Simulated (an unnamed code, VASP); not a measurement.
## BN in VASP and in the unnamed code

```
B N
1.0
     0.00000    1.78991    1.78991
     1.78991    0.00000    1.78991
     1.78991    1.78991    0.00000
B N
1 1
Cartesian
  0.0000 0.0000 0.0000
  0.8950 0.8950 0.8950
```

Alike in both runs: task single point; functional LDA; k mesh 12 × 12 × 12; occupations gaussian, width 0.02 eV; no spin polarisation.

```csv
,VASP,unnamed code
version,VASP 6.6.1,unnamed code
potentials or method,"VASP PAW LDA potentials, release 64 (B_h, N_h)","scalar-relativistic, plane waves, PAW"
plane-wave cutoff (eV),1330,420
valence electrons in the cell,8,8
```

The unnamed code gave:

- gap on the k mesh at the Fermi level (eV): 4.39
- least direct gap on the mesh (eV): 8.83
- pressure (GPa): 0.0

**Question.** What did VASP give for the same quantities?

**Answer.** gap on the k mesh at the Fermi level (eV): 4.38; least direct gap on the mesh (eV): 8.83; pressure (GPa): 0.9.

The unnamed code warns that its potentials were made for another functional, while VASP's fit it. LDA's correlation is that of Perdew and Zunger in VASP and of Perdew and Wang (1992) in the unnamed code.

How long it took:

|  | VASP | unnamed code |
| --- | --- | --- |
| wall time | not given | 0.35 s |
| run on | 1 core | 4 threads |
| processor | Intel Xeon Platinum 8259CL (Skylake/Cascade Lake) | Intel Xeon 6975P-C (Granite Rapids) |
| launch command | `mpirun -np 1 vasp_std > vasp.out` | `dft run input.yaml --threads 4 --pin off --max-ram 10240MiB --backend cpu --events-out ev --progress --plain --runs-dir out` |

Each time is that of a single run on a host shared with other jobs, which can slow it. A time includes anything else that the run computed. The unnamed code was a development build.
